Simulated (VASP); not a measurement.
# CdSb2C (P3m1) in VASP: settings compared, part 2 of 3

VASP 6.6.1. Earlier steps stand in the parts before.

### Step 3. Relaxation of cell and atoms, PBE

This run uses another cell than the first one, of 22.68 Å³/atom.

File INCAR:

```
PREC = Accurate
ENCUT = 600
EDIFF = 1E-6
ISMEAR = -1
SIGMA = 0.02
LREAL = F
LASPH = T
NELM = 100
ALGO = Normal
ISIF = 3
LWAVE = F
LCHARG = F
GGA = PE
IBRION = 2
NSW = 80
EDIFFG = -0.005
```

File KPOINTS:

```
regular mesh
0
Gamma
  6 6 4
```

File POSCAR:

```
CdSb2C
1.0
    4.0029561377      0.0000000000      0.0000000000
   -2.0014780688      3.4666617054      0.0000000000
    0.0000000000      0.0000000000      6.5368273728
Cd C Sb
1 1 2
Direct
    0.3333333333      0.6666666667      0.0000000000
    0.6666666667      0.3333333333      0.5000000000
    0.3333333333      0.6666666667      0.3750000000
    0.6666666667      0.3333333333      0.8750000000
```

Potentials or basis: VASP PAW PBE potentials, release 64 (Cd, C, Sb).

Command:

```bash
> cat potpaw_PBE.64/Cd/POTCAR potpaw_PBE.64/C/POTCAR potpaw_PBE.64/Sb/POTCAR > POTCAR
> mpirun -np 1 vasp_std > vasp.out
```

OUTCAR:

```text
PREC = Accurate
   ENCUT = 600
   EDIFF = 1E-6
   ISMEAR = -1
   LREAL = F
   LASPH = T
   NELM = 100
   ISIF = 3
   GGA = PE
   IBRION = 2
   NSW = 80
   EDIFFG = -0.005

 ion  position               nearest neighbor table
   1  0.333  0.667  0.000-   4 2.45   4 2.45   4 2.45   3 2.45
   2  0.667  0.333  0.500-   3 2.45   3 2.45   3 2.45   4 2.45
   3  0.333  0.667  0.375-   2 2.45   2 2.45   2 2.45   1 2.45
   4  0.667  0.333  0.875-   1 2.45   1 2.45   1 2.45   2 2.45

  LATTYP: Found a hexagonal cell.
 ALAT       =     4.0029561377
 C/A-ratio  =     1.6330000000

  Lattice vectors:

 A1 = (   4.0029561377,   0.0000000000,   0.0000000000)
 A2 = (  -2.0014780688,   3.4666617054,   0.0000000000)
 A3 = (   0.0000000000,   0.0000000000,   6.5368273728)

Analysis of symmetry for initial positions (statically):
=====================================================================
 Subroutine PRICEL returns:
 Original cell was already a primitive cell.

 Routine SETGRP: Setting up the symmetry group for a
 hexagonal supercell.

 Subroutine GETGRP returns: Found  6 space group operations
 (whereof  6 operations were pure point group operations)
 out of a pool of 24 trial point group operations.

The static configuration has the point symmetry C_3v.

Analysis of symmetry for dynamics (positions and initial velocities):
=====================================================================
 Subroutine PRICEL returns:
 Original cell was already a primitive cell.

 Routine SETGRP: Setting up the symmetry group for a
 hexagonal supercell.

 Subroutine GETGRP returns: Found  6 space group operations
 (whereof  6 operations were pure point group operations)
 out of a pool of 24 trial point group operations.

The dynamic configuration has the point symmetry C_3v.

 Subroutine INISYM returns: Found  6 space group operations
 (whereof  6 operations are pure point group operations),
 and found     1 'primitive' translations

----------------------------------------------------------------------------------------

                                     Primitive cell

  volume of cell :      90.7109

  direct lattice vectors                    reciprocal lattice vectors
     4.002956138  0.000000000  0.000000000     0.249815378  0.144230976  0.000000000
    -2.001478069  3.466661705  0.000000000     0.000000000  0.288461951  0.000000000
     0.000000000  0.000000000  6.536827373     0.000000000  0.000000000  0.152979411

  length of vectors
     4.002956138  4.002956138  6.536827373     0.288461951  0.288461951  0.152979411

  position of ions in fractional coordinates (direct lattice)
     0.333333333  0.666666667  0.000000000
     0.666666667  0.333333333  0.500000000
     0.333333333  0.666666667  0.375000000
     0.666666667  0.333333333  0.875000000

  ion indices of the primitive-cell ions
   primitive index   ion index
                 1           1
                 2           2
                 3           3
                 4           4

----------------------------------------------------------------------------------------

 KPOINTS: regular mesh

Automatic generation of k-mesh.
 Grid dimensions read from file:
 generate k-points for:    6    6    4

 Generating k-lattice:

  Cartesian coordinates                     Fractional coordinates (reciprocal lattice)
     0.041635896  0.024038496  0.000000000     0.166666667  0.000000000  0.000000000
     0.000000000  0.048076992  0.000000000     0.000000000  0.166666667  0.000000000
     0.000000000  0.000000000  0.038244853     0.000000000  0.000000000  0.250000000

  Length of vectors
     0.048076992  0.048076992  0.038244853

  Shift w.r.t. Gamma in fractional coordinates (k-lattice)
     0.000000000  0.000000000  0.000000000

 Subroutine IBZKPT returns following result:
 ===========================================

 Found     24 irreducible k-points:

 Following reciprocal coordinates:
            Coordinates               Weight
  0.000000  0.000000  0.000000      1.000000
  0.166667  0.000000  0.000000      6.000000
  0.333333  0.000000  0.000000      6.000000
  0.500000  0.000000  0.000000      3.000000
  0.166667  0.166667  0.000000      6.000000
  0.333333  0.166667  0.000000     12.000000
[... 16 lines left out ...]
  0.333333  0.166667  0.500000     12.000000
  0.333333  0.333333  0.500000      2.000000
   k-points           NKPTS =     24   k-points in BZ     NKDIM =     24   number of bands    NBANDS=     17
   number of dos      NEDOS =    301   number of ions     NIONS =      4
   total plane-waves  NPLWV =  55296
   dimension x,y,z NGX =    32 NGY =   32 NGZ =   54
   dimension x,y,z NGXF=    64 NGYF=   64 NGZF=  108
   ions per type =               1   1   2
   NGX,Y,Z   is equivalent  to a cutoff of  13.29, 13.29, 13.73 a.u.
   NGXF,Y,Z  is equivalent  to a cutoff of  26.58, 26.58, 27.47 a.u.
 SYSTEM =  unknown system
   PREC   = accura    normal or accurate (medium, high low for compatibility)
   ISTART =      0    job   : 0-new  1-cont  2-samecut
   ICHARG =      2    charge: 1-file 2-atom 10-const
   ISPIN  =      1    spin polarized calculation?
   LNONCOLLINEAR =      F non collinear calculations
   LSORBIT =      F    spin-orbit coupling
   LASPH  =      T    aspherical Exc in radial PAW
   ENCUT  =  600.0 eV  44.10 Ry    6.64 a.u.   7.99  7.99 13.06*2*pi/ulx,y,z
   NELM   =    100;   NELMIN=  2; NELMDL= -5     # of ELM steps
   EDIFF  = 0.1E-05   stopping-criterion for ELM
   LREAL  =      F    real-space projection
   EDIFFG = -.5E-02   stopping-criterion for IOM
   NSW    =     80    number of steps for IOM
   IBRION =      2    ionic relax: 0-MD 1-quasi-New 2-CG
   NFREE  =      1    steps in history (QN), initial steepest desc. (CG)
   ISIF   =      3    stress and relaxation
   ISYM   =      2    0-nonsym 1-usesym 2-fastsym
   POTIM  = 0.5000    time-step for ionic-motion
   TEBEG  =    0.0;   TEEND  =   0.0 temperature during run
   PSTRESS=    0.0 pullay stress
   NELECT =      26.0000    total number of electrons
   NUPDOWN=      -1.0000    fix difference up-down
   EMIN   =  10.00;   EMAX   =-10.00  energy-range for DOS
   EFERMI =   0.00;   METHOD = LEGACY
   ISMEAR =    -1;   SIGMA  =   0.02  broadening in eV -4-tet -1-fermi 0-gaus
   EFERMI_NEDOS =   21; number of points for ismear=-14 and -15
   IALGO  =     38    algorithm
   IMIX   =      4    mixing-type and parameters
     AMIX     =   0.40;   BMIX     =  1.00
     AMIX_MAG =   1.60;   BMIX_MAG =  1.00
  volume/ion in A,a.u.               =      22.68       153.04
  Fermi-wavevector in a.u.,A,eV,Ry     =   1.079393  2.039757 15.851995  1.165089
  Thomas-Fermi vector in A             =   2.215357
   LORBIT       =      0    0 simple, 1 ext, 2 COOP (PROOUT), +10 PAW based schemes
   GGA     = PE    functional components
   LHFCALC =     F    Hartree Fock is set to
   AEXX    =    0.0000 exact exchange contribution
   IVDW    =     0    specifies the selected vdW correction
   LEPSILON=     F    determine dielectric tensor
   LRPA    =     F    only Hartree local field effects (RPA)
 conjugate gradient relaxation of ions
 non-spin polarized calculation
  energy-cutoff  :      600.00
  volume of cell :       90.71
 maximum number of plane-waves:      3042
   NGX = 15   NGY = 15   NGZ = 27

--------------------------------------- Ionic step        1  -------------------------------------------

 number of electron      26.0000000 magnetization

 Free energy of the ion-electron system (eV)
  ---------------------------------------------------
  ext. energy  EPLUGINS =         0.00000000
  ---------------------------------------------------
  free energy    TOTEN  =       -12.64713894 eV

  energy without entropy =      -12.64472258  energy(sigma->0) =      -12.64593076

 E-fermi :   5.8165     XC(G=0):  -9.8544

 val. band max:        5.7857019727   @ k =   0.0000   0.1667   0.2500
 cond. band min:       5.8172712651   @ k =   0.5000   0.0000   0.5000
 fundamental gap:      0.0315692923
 Fermi energy:         5.8165328438

 k-point     1 :       0.0000    0.0000    0.0000
  band No.  band energies     occupation
      1      -7.1918      2.00000
      2      -5.6413      2.00000
      3      -4.3547      2.00000
      4      -4.3547      2.00000
      5      -3.9274      2.00000
      6      -3.9274      2.00000
[... 576 lines left out ...]
  FREE ENERGIE OF THE ION-ELECTRON SYSTEM (eV)
  ---------------------------------------------------
  free  energy   TOTEN  =       -14.0095259233 eV

  energy  without entropy=      -14.0046513412  energy(sigma->0) =      -14.00708863

[... ionic steps 4 to 17 ...]

--------------------------------------- Ionic step       18  -------------------------------------------

 number of electron      26.0000002 magnetization

------------------------ aborting loop because EDIFF is reached ----------------------------------------
[... 71 lines left out ...]
--------------------------------------- Ionic step       20  -------------------------------------------

 number of electron      26.0000002 magnetization

 Free energy of the ion-electron system (eV)
  ---------------------------------------------------
  ext. energy  EPLUGINS =         0.00000000
  ---------------------------------------------------
  free energy    TOTEN  =       -14.73051429 eV

  energy without entropy =      -14.72958621  energy(sigma->0) =      -14.73005025

 E-fermi :   5.3257     XC(G=0):  -9.5444

 val. band max:        5.2246216734   @ k =   0.1667   0.0000   0.0000
 cond. band min:       5.3569801970   @ k =   0.5000   0.0000   0.2500
 fundamental gap:      0.1323585236
 Fermi energy:         5.3256983315

 k-point     1 :       0.0000    0.0000    0.0000
  band No.  band energies     occupation
      1      -8.4325      2.00000
      2      -5.0815      2.00000
      3      -3.8705      2.00000
      4      -3.8312      2.00000
      5      -3.8312      2.00000
      6      -3.6987      2.00000
[... 500 lines left out ...]
  FREE ENERGIE OF THE ION-ELECTRON SYSTEM (eV)
  ---------------------------------------------------
  free  energy   TOTEN  =       -14.7305142865 eV

  energy  without entropy=      -14.7295862098  energy(sigma->0) =      -14.73005025

 reached required accuracy - stopping structural energy minimisation
```

Run time: 3.9 min. Hardware: 1 thread of Intel Xeon 6975P-C (Granite Rapids), shared host; peak memory 0.27 GiB.

Results:

| Quantity | Value |
| --- | --- |
| Free energy | -14.7305 eV |
| Relaxed volume | 24.72 Å³/atom |
| Relaxed cell | a = 3.929 Å, b = 3.929 Å, c = 7.396 Å, α = 90.00°, β = 90.00°, γ = 120.00° |
| Space group after relaxing (to 0.1 Å) | P3m1 (No. 156) |
| Energy gained by relaxing | 520.8 meV/atom |
| Ionic steps | 20 |
| Pressure after relaxing | 0.0 GPa |
| Largest force after relaxing | 0.003 eV/Å |
| Band gap on the k mesh | zero (bands 13 and 14 overlap by 1.54 eV) |

Forces on the atoms (eV/Å):
```
Cd   0.000  0.000  0.000
C    0.000  0.000 -0.003
Sb   0.000  0.000  0.001
Sb   0.000  0.000  0.002
```

Step by step:
| step | energy change (eV) | largest force (eV/Å) | pressure (GPa) | volume (Å³) |
| --- | --- | --- | --- | --- |
| 1 | 0.0000 | 4.5038 | 13.93 | 90.71 |
| 2 | -1.2782 | 1.5248 | -5.53 | 119.13 |
| 3 | -1.3624 | 1.9555 | -3.19 | 111.54 |
| 4 | -1.6759 | 1.0307 | -1.32 | 106.40 |
| 5 | -1.7205 | 0.7310 | 0.22 | 103.93 |
| 6 | -1.8856 | 0.9533 | 0.72 | 101.49 |
| 7 | -1.9369 | 1.1648 | 2.28 | 97.93 |
| 8 | -2.0158 | 0.6506 | -1.63 | 102.47 |
| 9 | -2.0238 | 0.7631 | -0.85 | 101.35 |
| 10 | -2.0721 | 0.4241 | -0.20 | 99.64 |
| 11 | -2.0725 | 0.4640 | -0.13 | 99.49 |
| 12 | -2.0815 | 0.0902 | -0.04 | 98.66 |
| 13 | -2.0818 | 0.0809 | -0.06 | 98.78 |
| 14 | -2.0824 | 0.0413 | 0.06 | 98.63 |
| 15 | -2.0827 | 0.0324 | 0.18 | 98.48 |
| 16 | -2.0831 | 0.0268 | 0.10 | 98.65 |
| 17 | -2.0833 | 0.0178 | -0.02 | 98.92 |
| 18 | -2.0834 | 0.0090 | 0.01 | 98.88 |
| 19 | -2.0834 | 0.0105 | 0.01 | 98.87 |
| 20 | -2.0834 | 0.0035 | 0.00 | 98.89 |

Final structure:
```xyz
4
Lattice="3.9292 0.0000 0.0000 -1.9646 3.4028 0.0000 0.0000 0.0000 7.3963" Properties=species:S:1:pos:R:3 pbc="T T T"
Cd    0.0000    2.2685    0.2443
C     1.9646    1.1343    3.7114
Sb    0.0000    2.2685    3.0682
Sb    1.9646    1.1343    5.9196
```

Caveat: spin-orbit coupling is left out, which moves the levels of the heavy elements.

(Part 2 of 3 ends here.)
